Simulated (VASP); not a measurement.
# FeO (Fm-3m) in VASP: single point with LDA

Aim: the single point of FeO with LDA.

All numbers are computed with VASP 6.6.1; they aren't measurements. Logs are shortened: lines on timing, memory, paths and dates and some standing lists are left out, and cuts for length are marked.

## (1) The cell of the first run

Symmetry: Fm-3m, No. 225, cubic system. The conventional cell has a = 4.395 Å, b = 4.395 Å, c = 4.395 Å, α = 90.00°, β = 90.00°, γ = 90.00°. Within 2.9 Å of Fe (site symmetry m-3m) lie 6 O at 2.20 Å. O (site symmetry m-3m) has 6 Fe at 2.20 Å within 2.9 Å.

## (2) Single point, LDA, collinear spin, ferromagnetic start

The input, INCAR:

```
SYSTEM = FeO
PREC = Accurate
ENCUT = 600
EDIFF = 1E-6
ISMEAR = 1
SIGMA = 0.1
LREAL = .False.
LASPH = .True.
NELM = 200
ALGO = Normal
ISIF = 2
LWAVE = .False.
LCHARG = .True.
ISPIN = 2
MAGMOM = 3.5 0
LORBIT = 11
LMAXMIX = 4
LELF = .True.
LVHAR = .True.
NBANDS = 18
GGA_COMPAT = .False.
```

The input, KPOINTS:

```
Automatic mesh
0
Gamma
  11 11 11
  0 0 0
```

The input, POSCAR:

```
FeO
1.0
    0.0000000000      2.1976734774      2.1976734774
    2.1976734774      0.0000000000      2.1976734774
    2.1976734774      2.1976734774      0.0000000000
Fe O
1 1
Direct
    0.0000000000      0.0000000000      0.0000000000
    0.5000000000      0.5000000000      0.5000000000
```

Potentials or basis: VASP PAW LDA potentials, release 64 (Fe, O).

Run with:

```bash
$ cat potpaw_LDA.64/Fe/POTCAR potpaw_LDA.64/O/POTCAR > POTCAR
$ mpirun -np 1 vasp_std > vasp.out
```

OUTCAR:

```text
SYSTEM = FeO
   PREC = Accurate
   ENCUT = 600
   EDIFF = 1E-6
   ISMEAR = 1
   LREAL = .False.
   LASPH = .True.
   NELM = 200
   ISIF = 2
   ISPIN = 2
   LORBIT = 11

 ion  position               nearest neighbor table
   1  0.000  0.000  0.000-   2 2.20   2 2.20   2 2.20   2 2.20   2 2.20   2 2.20
   2  0.500  0.500  0.500-   1 2.20   1 2.20   1 2.20   1 2.20   1 2.20   1 2.20

  LATTYP: Found a face centered cubic cell.
 ALAT       =     4.3953469548

  Lattice vectors:

 A1 = (   0.0000000000,   2.1976734774,   2.1976734774)
 A2 = (   2.1976734774,   0.0000000000,   2.1976734774)
 A3 = (   2.1976734774,   2.1976734774,   0.0000000000)

Analysis of symmetry for initial positions (statically):
=====================================================================
 Subroutine PRICEL returns:
 Original cell was already a primitive cell.

 Routine SETGRP: Setting up the symmetry group for a
 face centered cubic supercell.

 Subroutine GETGRP returns: Found 48 space group operations
 (whereof 48 operations were pure point group operations)
 out of a pool of 48 trial point group operations.

The static configuration has the point symmetry O_h .

Analysis of symmetry for dynamics (positions and initial velocities):
=====================================================================
 Subroutine PRICEL returns:
 Original cell was already a primitive cell.

 Routine SETGRP: Setting up the symmetry group for a
 face centered cubic supercell.

 Subroutine GETGRP returns: Found 48 space group operations
 (whereof 48 operations were pure point group operations)
 out of a pool of 48 trial point group operations.

The dynamic configuration has the point symmetry O_h .

Analysis of structural, dynamic, and magnetic symmetry:
=====================================================================
 Subroutine PRICEL returns:
 Original cell was already a primitive cell.

 Routine SETGRP: Setting up the symmetry group for a
 face centered cubic supercell.

 Subroutine GETGRP returns: Found 48 space group operations
 (whereof 48 operations were pure point group operations)
 out of a pool of 48 trial point group operations.

The overall configuration has the point symmetry O_h .

 Subroutine INISYM returns: Found 48 space group operations
 (whereof 48 operations are pure point group operations),
 and found     1 'primitive' translations

----------------------------------------------------------------------------------------

                                     Primitive cell

  volume of cell :      21.2285

  direct lattice vectors                    reciprocal lattice vectors
     0.000000000  2.197673477  2.197673477    -0.227513325  0.227513325  0.227513325
     2.197673477  0.000000000  2.197673477     0.227513325 -0.227513325  0.227513325
     2.197673477  2.197673477  0.000000000     0.227513325  0.227513325 -0.227513325

  length of vectors
     3.107979637  3.107979637  3.107979637     0.394064638  0.394064638  0.394064638

  position of ions in fractional coordinates (direct lattice)
     0.000000000  0.000000000  0.000000000
     0.500000000  0.500000000  0.500000000

  ion indices of the primitive-cell ions
   primitive index   ion index
                 1           1
                 2           2

----------------------------------------------------------------------------------------

 KPOINTS: Automatic mesh

Automatic generation of k-mesh.
 Grid dimensions read from file:
 generate k-points for:   11   11   11

 Generating k-lattice:

  Cartesian coordinates                     Fractional coordinates (reciprocal lattice)
    -0.020683030  0.020683030  0.020683030     0.090909091  0.000000000  0.000000000
     0.020683030 -0.020683030  0.020683030     0.000000000  0.090909091  0.000000000
     0.020683030  0.020683030 -0.020683030     0.000000000  0.000000000  0.090909091

  Length of vectors
     0.035824058  0.035824058  0.035824058

  Shift w.r.t. Gamma in fractional coordinates (k-lattice)
     0.000000000  0.000000000  0.000000000

 Subroutine IBZKPT returns following result:
 ===========================================

 Found     56 irreducible k-points:

 Following reciprocal coordinates:
            Coordinates               Weight
  0.000000  0.000000  0.000000      1.000000
  0.090909  0.000000  0.000000      8.000000
  0.181818  0.000000  0.000000      8.000000
  0.272727  0.000000  0.000000      8.000000
  0.363636  0.000000  0.000000      8.000000
  0.454545  0.000000  0.000000      8.000000
[... 16 lines left out ...]
 -0.272727  0.181818  0.000000     24.000000
 -0.181818  0.181818  0.000000     12.000000
 [... further k-points ...]
   k-points           NKPTS =     56   k-points in BZ     NKDIM =     56   number of bands    NBANDS=     18
   number of dos      NEDOS =    301   number of ions     NIONS =      2
   total plane-waves  NPLWV =  21952
   dimension x,y,z NGX =    28 NGY =   28 NGZ =   28
   dimension x,y,z NGXF=    56 NGYF=   56 NGZF=   56
   ions per type =               1   1
   NGX,Y,Z   is equivalent  to a cutoff of  14.98, 14.98, 14.98 a.u.
   NGXF,Y,Z  is equivalent  to a cutoff of  29.95, 29.95, 29.95 a.u.
 SYSTEM =  FeO
   PREC   = accura    normal or accurate (medium, high low for compatibility)
   ISTART =      0    job   : 0-new  1-cont  2-samecut
   ICHARG =      2    charge: 1-file 2-atom 10-const
   ISPIN  =      2    spin polarized calculation?
   LNONCOLLINEAR =      F non collinear calculations
   LSORBIT =      F    spin-orbit coupling
   LASPH  =      T    aspherical Exc in radial PAW
   ENCUT  =  600.0 eV  44.10 Ry    6.64 a.u.   6.21  6.21  6.21*2*pi/ulx,y,z
   NELM   =    200;   NELMIN=  2; NELMDL= -5     # of ELM steps
   EDIFF  = 0.1E-05   stopping-criterion for ELM
   LREAL  =      F    real-space projection
   EDIFFG = 0.1E-04   stopping-criterion for IOM
   NSW    =      0    number of steps for IOM
   IBRION =     -1    ionic relax: 0-MD 1-quasi-New 2-CG
   NFREE  =      0    steps in history (QN), initial steepest desc. (CG)
   ISIF   =      2    stress and relaxation
   ISYM   =      2    0-nonsym 1-usesym 2-fastsym
   POTIM  = 0.5000    time-step for ionic-motion
   TEBEG  =    0.0;   TEEND  =   0.0 temperature during run
   PSTRESS=    0.0 pullay stress
   NELECT =      14.0000    total number of electrons
   NUPDOWN=      -1.0000    fix difference up-down
   EMIN   =  10.00;   EMAX   =-10.00  energy-range for DOS
   EFERMI =   0.00;   METHOD = LEGACY
   ISMEAR =     1;   SIGMA  =   0.10  broadening in eV -4-tet -1-fermi 0-gaus
   EFERMI_NEDOS =   21; number of points for ismear=-14 and -15
   IALGO  =     38    algorithm
   IMIX   =      4    mixing-type and parameters
     AMIX     =   0.40;   BMIX     =  1.00
     AMIX_MAG =   1.60;   BMIX_MAG =  1.00
  volume/ion in A,a.u.               =      10.61        71.63
  Fermi-wavevector in a.u.,A,eV,Ry     =   1.424987  2.692836 27.627840  2.030589
  Thomas-Fermi vector in A             =   2.545420
   LORBIT       =     11    0 simple, 1 ext, 2 COOP (PROOUT), +10 PAW based schemes
   GGA     = CA    functional components
   LHFCALC =     F    Hartree Fock is set to
   AEXX    =    0.0000 exact exchange contribution
   IVDW    =     0    specifies the selected vdW correction
   LEPSILON=     F    determine dielectric tensor
   LRPA    =     F    only Hartree local field effects (RPA)
 spin polarized calculation
 Methfessel and Paxton  Order N= 1 SIGMA  =   0.10
  energy-cutoff  :      600.00
  volume of cell :       21.23
 maximum number of plane-waves:       725
 NGX is ok and might be reduce to    28

 number of electron      14.0000002 magnetization       4.0001459

 Free energy of the ion-electron system (eV)
  ---------------------------------------------------
  ext. energy  EPLUGINS =         0.00000000
  ---------------------------------------------------
  free energy    TOTEN  =       -16.25759843 eV

  energy without entropy =      -16.25696555  energy(sigma->0) =      -16.25738747

 E-fermi :   5.1940     XC(G=0): -12.3082

 val. band max:        5.1897778785   @ k =  -0.3636   0.2727   0.0909
 cond. band min:       5.1986506092   @ k =  -0.1818   0.0909   0.0000
 fundamental gap:      0.0088727307
 Fermi energy:         5.1940419604

 spin component 1

 k-point     1 :       0.0000    0.0000    0.0000
  band No.  band energies     occupation
      1     -14.7078      1.00000
      2       1.6317      1.00000
      3       1.6317      1.00000
      4       1.6317      1.00000
      5       1.6588      1.00000
      6       1.6588      1.00000
[... 10 lines left out ...]
     17      24.7362      0.00000
     18      28.1472      0.00000
[... 463 lines left out ...]
 k-point    24 :      -0.1818    0.1818    0.0000
  band No.  band energies     occupation
      1     -14.0527      1.00000
      2      -1.6258      1.00000
      3      -0.5427      1.00000
      4      -0.0998      1.00000
      5       1.9558      1.00000
      6       2.2299      1.00000
[... 10 lines left out ...]
     17      30.6874      0.00000
     18      32.4770      0.00000

 [... further k-points ...]

 spin component 2

 k-point     1 :       0.0000    0.0000    0.0000
  band No.  band energies     occupation
      1     -14.1543      1.00000
      2       2.2452      1.00000
      3       2.2452      1.00000
      4       2.2452      1.00000
      5       4.5241      1.00000
      6       4.5241      1.00000
[... 10 lines left out ...]
     17      25.9977      0.00000
     18      29.2519      0.00000
[... 463 lines left out ...]
 k-point    24 :      -0.1818    0.1818    0.0000
  band No.  band energies     occupation
      1     -13.4914      1.00000
      2      -0.7755      1.00000
      3       0.8359      1.00000
      4       0.9114      1.00000
      5       4.9614      1.00243
      6       5.1789      0.62680
[... 10 lines left out ...]
     17      31.4734      0.00000
     18      33.2593      0.00000

 [... further k-points ...]

------------------------ aborting loop because EDIFF is reached ----------------------------------------

  FORCE on cell =-STRESS in cart. coord.  units (eV):
  Direction    XX          YY          ZZ          XY          YZ          ZX
  --------------------------------------------------------------------------------------
  -------------------------------------------------------------------------------------
  Total       -3.1405035     -3.1405035     -3.1405035     -0.0000000      0.0000000      0.0000000
  in kB     -237.0229339   -237.0229339   -237.0229339     -0.0000000      0.0000000      0.0000000
  external PRESSURE =    -237.0229339 kB  Pullay stress =       0.0000000 kB

 VOLUME and BASIS-vectors are now :
 -----------------------------------------------------------------------------
  energy-cutoff  :      600.00
  volume of cell :       21.23
      direct lattice vectors                 reciprocal lattice vectors
     0.000000000  2.197673477  2.197673477    -0.227513325  0.227513325  0.227513325
     2.197673477  0.000000000  2.197673477     0.227513325 -0.227513325  0.227513325
     2.197673477  2.197673477  0.000000000     0.227513325  0.227513325 -0.227513325

 POSITION                                       TOTAL-FORCE (eV/Angst)
 -----------------------------------------------------------------------------------
      0.00000      0.00000      0.00000         0.000000     -0.000000      0.000000
      2.19767      2.19767      2.19767        -0.000000      0.000000     -0.000000
 -----------------------------------------------------------------------------------
    total drift:                                0.000000      0.000000      0.000000

  FREE ENERGIE OF THE ION-ELECTRON SYSTEM (eV)
  ---------------------------------------------------
  free  energy   TOTEN  =       -16.2575984339 eV

  energy  without entropy=      -16.2569655488  energy(sigma->0) =      -16.25738747

 total charge

# of ion       s       p       d       tot
------------------------------------------
    1        0.278   0.327   6.069   6.674
    2        1.541   3.380   0.000   4.921
--------------------------------------------------
tot          1.819   3.706   6.069  11.595

 magnetization (x)

# of ion       s       p       d       tot
------------------------------------------
    1        0.024   0.020   3.540   3.583
    2        0.028   0.280   0.000   0.308
--------------------------------------------------
tot          0.052   0.299   3.540   3.891
```

It took 1.7 min on 1 thread of Intel Xeon 8481C, shared host; peak memory 0.18 GiB.

What came out:

| Item | Value |
| --- | --- |
| Free energy | -16.2576 eV |
| Pressure | -23.7 GPa |
| Band gap on the k mesh | zero (filled and empty bands overlap) |
| Net moment | 4.00 μB per cell |
| Site moments | Fe +3.58; O +0.31 μB |
| Valence electrons inside the program's atomic spheres | Fe 6.67; O 4.92 |

Levels at points of the mesh, in eV from the Fermi level:
Spin up:
```tsv
k point	band 7	band 8	band 9	band 10	band 11	band 12
(0.00, 0.00, 0.00)	-3.54	-3.34	-3.34	-0.07	15.20	16.53
```
Spin down:
```
           k point  band 3  band 4  band 5  band 6  band 7  band 8
(0.00, 0.00, 0.00)   -2.95   -2.95   -0.67   -0.67   -0.67    0.00
```

Caveat: the cell stands under tension; a cell with one magnetic atom can't hold antiferromagnetic order, which such compounds often take; semilocal functionals often make such compounds metallic where correlation or magnetic order opens a gap, which also shifts bond lengths. With open d or f shells a metallic result of LDA can be an artefact of self-interaction; +U or a hybrid may open a gap.
